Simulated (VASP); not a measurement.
# SnSe (Fm-3m) in VASP: notebook

Runs on SnSe. Level: LDA. Tasks: relaxation of cell and atoms, single point.

Program: VASP 6.6.1. These are calculated values, not measurements. Logs are shortened: lines on timing, memory, paths and dates and some standing lists are left out, and cuts for length are marked.

## 1. The cell of the first run

It takes space group Fm-3m (No. 225, cubic). Conventional cell: a = 5.805 Å, b = 5.805 Å, c = 5.805 Å, α = 90.00°, β = 90.00°, γ = 90.00°. Sn (site symmetry m-3m) has 6 Se at 2.90 Å within 3.8 Å. Se (site symmetry m-3m) has 6 Sn at 2.90 Å within 3.8 Å.

## 2. Relaxation of cell and atoms, LDA, target pressure 8 GPa, at which the enthalpy is minimised

INCAR reads:

```
ALGO = Normal ; EDIFF = 1E-7
EDIFFG = -0.001 ; ENCUT = 500
GGA = CA ; GGA_COMPAT = False
IBRION = 2 ; ISIF = 3
ISMEAR = 0 ; LASPH = True
LCHARG = False ; LREAL = False
LWAVE = False ; NELM = 120
NELMIN = 4 ; NSW = 80
PREC = Accurate ; PSTRESS = 80.0
SIGMA = 0.01
```

KPOINTS reads:

```
k-points
0
Gamma
  8 8 8
```

POSCAR reads:

```
SnSe
1.0
    0.0000000000      2.9025647421      2.9025647421
    2.9025647421      0.0000000000      2.9025647421
    2.9025647421      2.9025647421      0.0000000000
Sn Se
1 1
Direct
    0.0000000000      0.0000000000      0.0000000000
    0.5000000000      0.5000000000      0.5000000000
```

Potentials or basis: VASP PAW LDA potentials, release 64 (Sn_d, Se).

Started as:

```sh
> cat potpaw_LDA.64/Sn_d/POTCAR potpaw_LDA.64/Se/POTCAR > POTCAR
> mpirun -np 1 vasp_std > vasp.out
```

OUTCAR:

```text
EDIFF = 1E-7
   EDIFFG = -0.001
   ENCUT = 500
   GGA = CA
   IBRION = 2
   ISIF = 3
   ISMEAR = 0
   LASPH = True
   LREAL = False
   NELM = 120
   NELMIN = 4
   NSW = 80
   PREC = Accurate
   PSTRESS = 80.0

 ion  position               nearest neighbor table
   1  0.000  0.000  0.000-   2 2.90   2 2.90   2 2.90   2 2.90   2 2.90   2 2.90
   2  0.500  0.500  0.500-   1 2.90   1 2.90   1 2.90   1 2.90   1 2.90   1 2.90

  LATTYP: Found a face centered cubic cell.
 ALAT       =     5.8051294842

  Lattice vectors:

 A1 = (   0.0000000000,   2.9025647421,   2.9025647421)
 A2 = (   2.9025647421,   0.0000000000,   2.9025647421)
 A3 = (   2.9025647421,   2.9025647421,   0.0000000000)

Analysis of symmetry for initial positions (statically):
=====================================================================
 Subroutine PRICEL returns:
 Original cell was already a primitive cell.

 Routine SETGRP: Setting up the symmetry group for a
 face centered cubic supercell.

 Subroutine GETGRP returns: Found 48 space group operations
 (whereof 48 operations were pure point group operations)
 out of a pool of 48 trial point group operations.

The static configuration has the point symmetry O_h .

Analysis of symmetry for dynamics (positions and initial velocities):
=====================================================================
 Subroutine PRICEL returns:
 Original cell was already a primitive cell.

 Routine SETGRP: Setting up the symmetry group for a
 face centered cubic supercell.

 Subroutine GETGRP returns: Found 48 space group operations
 (whereof 48 operations were pure point group operations)
 out of a pool of 48 trial point group operations.

The dynamic configuration has the point symmetry O_h .

 Subroutine INISYM returns: Found 48 space group operations
 (whereof 48 operations are pure point group operations),
 and found     1 'primitive' translations

----------------------------------------------------------------------------------------

                                     Primitive cell

  volume of cell :      48.9075

  direct lattice vectors                    reciprocal lattice vectors
     0.000000000  2.902564742  2.902564742    -0.172261446  0.172261446  0.172261446
     2.902564742  0.000000000  2.902564742     0.172261446 -0.172261446  0.172261446
     2.902564742  2.902564742  0.000000000     0.172261446  0.172261446 -0.172261446

  length of vectors
     4.104846424  4.104846424  4.104846424     0.298365577  0.298365577  0.298365577

  position of ions in fractional coordinates (direct lattice)
     0.000000000  0.000000000  0.000000000
     0.500000000  0.500000000  0.500000000

  ion indices of the primitive-cell ions
   primitive index   ion index
                 1           1
                 2           2

----------------------------------------------------------------------------------------

 KPOINTS: k-points

Automatic generation of k-mesh.
 Grid dimensions read from file:
 generate k-points for:    8    8    8

 Generating k-lattice:

  Cartesian coordinates                     Fractional coordinates (reciprocal lattice)
    -0.021532681  0.021532681  0.021532681     0.125000000  0.000000000  0.000000000
     0.021532681 -0.021532681  0.021532681     0.000000000  0.125000000  0.000000000
     0.021532681  0.021532681 -0.021532681     0.000000000  0.000000000  0.125000000

  Length of vectors
     0.037295697  0.037295697  0.037295697

  Shift w.r.t. Gamma in fractional coordinates (k-lattice)
     0.000000000  0.000000000  0.000000000

 Subroutine IBZKPT returns following result:
 ===========================================

 Found     29 irreducible k-points:

 Following reciprocal coordinates:
            Coordinates               Weight
  0.000000  0.000000  0.000000      1.000000
  0.125000  0.000000  0.000000      8.000000
  0.250000  0.000000  0.000000      8.000000
  0.375000  0.000000  0.000000      8.000000
  0.500000  0.000000  0.000000      4.000000
  0.125000  0.125000  0.000000      6.000000
[... 16 lines left out ...]
  0.500000  0.250000  0.125000     48.000000
 -0.375000  0.250000  0.125000     24.000000
 [... further k-points ...]
   k-points           NKPTS =     29   k-points in BZ     NKDIM =     29   number of bands    NBANDS=     14
   number of dos      NEDOS =    301   number of ions     NIONS =      2
   total plane-waves  NPLWV =  27000
   dimension x,y,z NGX =    30 NGY =   30 NGZ =   30
   dimension x,y,z NGXF=    60 NGYF=   60 NGZF=   60
   ions per type =               1   1
   NGX,Y,Z   is equivalent  to a cutoff of  12.15, 12.15, 12.15 a.u.
   NGXF,Y,Z  is equivalent  to a cutoff of  24.30, 24.30, 24.30 a.u.
 SYSTEM =  unknown system
   PREC   = accura    normal or accurate (medium, high low for compatibility)
   ISTART =      0    job   : 0-new  1-cont  2-samecut
   ICHARG =      2    charge: 1-file 2-atom 10-const
   ISPIN  =      1    spin polarized calculation?
   LNONCOLLINEAR =      F non collinear calculations
   LSORBIT =      F    spin-orbit coupling
   LASPH  =      T    aspherical Exc in radial PAW
   ENCUT  =  500.0 eV  36.75 Ry    6.06 a.u.   7.48  7.48  7.48*2*pi/ulx,y,z
   NELM   =    120;   NELMIN=  4; NELMDL= -5     # of ELM steps
   EDIFF  = 0.1E-06   stopping-criterion for ELM
   LREAL  =      F    real-space projection
   EDIFFG = -.1E-02   stopping-criterion for IOM
   NSW    =     80    number of steps for IOM
   IBRION =      2    ionic relax: 0-MD 1-quasi-New 2-CG
   NFREE  =      1    steps in history (QN), initial steepest desc. (CG)
   ISIF   =      3    stress and relaxation
   ISYM   =      2    0-nonsym 1-usesym 2-fastsym
   POTIM  = 0.5000    time-step for ionic-motion
   TEBEG  =    0.0;   TEEND  =   0.0 temperature during run
   PSTRESS=   80.0 pullay stress
   NELECT =      20.0000    total number of electrons
   NUPDOWN=      -1.0000    fix difference up-down
   EMIN   =  10.00;   EMAX   =-10.00  energy-range for DOS
   EFERMI =   0.00;   METHOD = LEGACY
   ISMEAR =     0;   SIGMA  =   0.01  broadening in eV -4-tet -1-fermi 0-gaus
   EFERMI_NEDOS =   21; number of points for ismear=-14 and -15
   IALGO  =     38    algorithm
   IMIX   =      4    mixing-type and parameters
     AMIX     =   0.40;   BMIX     =  1.00
     AMIX_MAG =   1.60;   BMIX_MAG =  1.00
  volume/ion in A,a.u.               =      24.45       165.02
  Fermi-wavevector in a.u.,A,eV,Ry     =   1.215140  2.296281 20.089883  1.476565
  Thomas-Fermi vector in A             =   2.350537
   LORBIT       =      0    0 simple, 1 ext, 2 COOP (PROOUT), +10 PAW based schemes
   GGA     = CA    functional components
   LHFCALC =     F    Hartree Fock is set to
   AEXX    =    0.0000 exact exchange contribution
   IVDW    =     0    specifies the selected vdW correction
   LEPSILON=     F    determine dielectric tensor
   LRPA    =     F    only Hartree local field effects (RPA)
 conjugate gradient relaxation of ions
 non-spin polarized calculation
 Gauss-broadening in eV      SIGMA  =   0.01
  energy-cutoff  :      500.00
  volume of cell :       48.91
 maximum number of plane-waves:      1254
 NGX is ok and might be reduce to    30

--------------------------------------- Ionic step        1  -------------------------------------------

 number of electron      19.9999999 magnetization

 Free energy of the ion-electron system (eV)
  ---------------------------------------------------
  ext. energy  EPLUGINS =         0.00000000
  ---------------------------------------------------
  free energy    TOTEN  =        -9.48724341 eV

  energy without entropy =       -9.48724341  energy(sigma->0) =       -9.48724341

------------------------ aborting loop because EDIFF is reached ----------------------------------------

  FORCE on cell =-STRESS in cart. coord.  units (eV):
  Direction    XX          YY          ZZ          XY          YZ          ZX
  --------------------------------------------------------------------------------------
  -------------------------------------------------------------------------------------
  Total        0.9529455      0.9529455      0.9529455      0.0000000     -0.0000000      0.0000000
  in kB       31.2178438     31.2178438     31.2178438      0.0000000     -0.0000000      0.0000000
  external PRESSURE =     -48.7821562 kB  Pullay stress =      80.0000000 kB
[... 175 lines left out ...]
  enthalpy is  TOTEN    =        -7.0893186183 eV   P V=        2.3047146209

--------------------------------------- Ionic step        6  -------------------------------------------

 number of electron      19.9999995 magnetization

 Free energy of the ion-electron system (eV)
  ---------------------------------------------------
  ext. energy  EPLUGINS =         0.00000000
  ---------------------------------------------------
  free energy    TOTEN  =        -9.39299589 eV

  energy without entropy =       -9.39299589  energy(sigma->0) =       -9.39299589

 E-fermi :   7.6743     XC(G=0): -10.6437

 val. band max:        7.6052205774   @ k =  -0.2500   0.1250   0.0000
 cond. band min:       8.2115327725   @ k =  -0.3750   0.1250   0.0000
 fundamental gap:      0.6063121951
 Fermi energy:         7.6742708026

 k-point     1 :       0.0000    0.0000    0.0000
  band No.  band energies     occupation
      1     -14.0751      2.00000
      2     -14.0751      2.00000
      3     -14.0638      2.00000
      4     -14.0638      2.00000
      5     -14.0638      2.00000
      6      -7.6667      2.00000
      7       2.9062      2.00000
      8       4.7949      2.00000
      9       4.7949      2.00000
     10       4.7949      2.00000
     11      12.3300      0.00000
     12      12.3300      0.00000
     13      12.3300      0.00000
     14      13.1266      0.00000
[... 375 lines left out ...]
 k-point    24 :      -0.3750    0.2500    0.1250
  band No.  band energies     occupation
      1     -14.1082      2.00000
      2     -14.0828      2.00000
      3     -14.0553      2.00000
      4     -14.0470      2.00000
      5     -14.0357      2.00000
      6      -6.0706      2.00000
      7      -1.0910      2.00000
      8       2.9032      2.00000
      9       3.6008      2.00000
     10       6.7444      2.00000
     11       8.3973      0.00000
     12      10.8669      0.00000
     13      12.0943      0.00000
     14      14.7906      0.00000

 [... further k-points ...]

------------------------ aborting loop because EDIFF is reached ----------------------------------------

  FORCE on cell =-STRESS in cart. coord.  units (eV):
  Direction    XX          YY          ZZ          XY          YZ          ZX
  --------------------------------------------------------------------------------------
  -------------------------------------------------------------------------------------
  Total        2.3044572      2.3044572      2.3044572     -0.0000000      0.0000000      0.0000000
  in kB       80.0271811     80.0271811     80.0271811     -0.0000000      0.0000000      0.0000000
  external PRESSURE =       0.0271811 kB  Pullay stress =      80.0000000 kB
[... 17 lines left out ...]
  FREE ENERGIE OF THE ION-ELECTRON SYSTEM (eV)
  ---------------------------------------------------
  free  energy   TOTEN  =        -9.3929958903 eV

  energy  without entropy=       -9.3929958903  energy(sigma->0) =       -9.39299589

  enthalpy is  TOTEN    =        -7.0893214273 eV   P V=        2.3036744629

 reached required accuracy - stopping structural energy minimisation
```

Run time: 64 s. Hardware: 1 thread of Intel Xeon (Emerald Rapids), shared host; peak memory 0.16 GiB.

What came out:

```yaml
Free_energy: -9.3930 eV
Relaxed_volume: 23.07 Å³/atom
Relaxed_cell: a = 4.026 Å, b = 4.026 Å, c = 4.026 Å, α = 60.00°, β = 60.00°, γ = 60.00°
Space_group_after_relaxing_to_0.1_Å: Fm-3m (No. 225)
Energy_change_on_relaxing_the_run_minimises_the_enthalpy: +47.1 meV/atom
Ionic_steps: 6
Pressure_after_relaxing: 8.0 GPa
Band_gap_on_the_k_mesh: 0.61 eV (least direct gap 0.73 eV)
```

Step by step:
```tsv
step	energy change (eV)	largest force (eV/Å)	pressure (GPa)	volume (Å³)
1	0.0000	0.0000	3.12	48.91
2	0.2466	0.0000	13.36	43.82
3	0.0932	0.0000	7.95	46.16
4	0.0959	0.0000	8.06	46.10
5	0.0932	0.0000	7.96	46.16
6	0.0942	0.0000	8.00	46.14
```

Final structure:
```xyz
2
Lattice="0.0000 2.8467 2.8467 2.8467 0.0000 2.8467 2.8467 2.8467 0.0000" Properties=species:S:1:pos:R:3 pbc="T T T"
Sn    0.0000    2.8467    2.8467
Se    2.8467    2.8467    2.8467
```

Levels at points of the mesh, in eV from the valence-band top:
```
           k point  band 6  band 7  band 8  band 9  band 10  band 11  band 12  band 13  band 14
(0.00, 0.00, 0.00)  -15.27   -4.70   -2.81   -2.81    -2.81     4.72     4.72     4.72     5.52
(0.50, 0.00, 0.00)  -13.92   -9.22   -2.50   -2.50    -0.36     0.91     0.91     1.09     8.52
(0.50, 0.50, 0.00)  -13.44   -6.86   -6.31   -4.61    -4.61     2.26     6.11     6.11     6.87
```

Caveat: the cell is relaxed towards a set pressure, so the run minimises the enthalpy, not the energy; semilocal functionals underestimate gaps, and a narrow one can read as zero; spin-orbit coupling is left out, which moves the levels of the heavy elements. LDA usually gives volumes a few per cent too small.

(Part 1 of 2 ends here.)

The gap in the log of VASP goes by the Fermi energy; the results here count the filled bands.